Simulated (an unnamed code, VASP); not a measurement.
# Mn: VASP beside the unnamed code

```xyz
2
Lattice="0.0000 2.6207 2.6207 2.6207 0.0000 2.6207 2.6207 2.6207 0.0000" Properties=species:S:1:pos:R:3 pbc="T T T"
Mn    0.0000    2.6207    2.6207
Mn    2.6207    2.6207    2.6207
```

Alike in both runs: task single point; functional r2SCAN; k mesh 12 × 12 × 12; occupations fermi-dirac, width 0.05 eV; collinear spin.

|  | VASP | unnamed code |
| --- | --- | --- |
| version | VASP 6.6.1 | unnamed code |
| potentials or method | VASP PAW PBE potentials, release 64 (Mn_pv) | plane waves (500 eV) with PAW, scalar-relativistic |
| plane-wave cutoff (eV) | 520 | 500 |
| valence electrons in the cell | 26 | 30 |

|  | VASP | unnamed code | unnamed code less VASP |
| --- | --- | --- | --- |
| pressure (GPa) | -2.7 | -2.8 | -0.15 |
| net moment per atom (μB) | 0.00 | 0.00 | 0.000 |
| size of the moment on the site where the two differ most (μB) | 3.96 | 3.92 | -0.045 |

VASP's potentials were made for PBE, not for r2SCAN. Site moments also hang on the region over which each program counts them. VASP's potentials hold 26 valence electrons a cell and the unnamed code's 30, so a difference there can come from the potentials and not from the codes. The unnamed code's warnings: stability check not made.

How long it took:

|  | VASP | unnamed code |
| --- | --- | --- |
| wall time | not given | 21 s |
| run on | 1 core | 1 thread |
| processor | Intel Xeon Platinum 8259CL (Skylake/Cascade Lake) | Intel Xeon Platinum 8259CL (Skylake/Cascade Lake) |
| launch command | `mpirun -np 1 vasp_std > vasp.out` | `dft run input.yaml --threads 1 --pin off --max-ram 3584MiB --backend cpu --events-out ev --progress --plain --runs-dir out` |

Each time is that of a single run on a shared host, so it is rough. A run may also have computed things that aren't shown. The unnamed code was a development build.
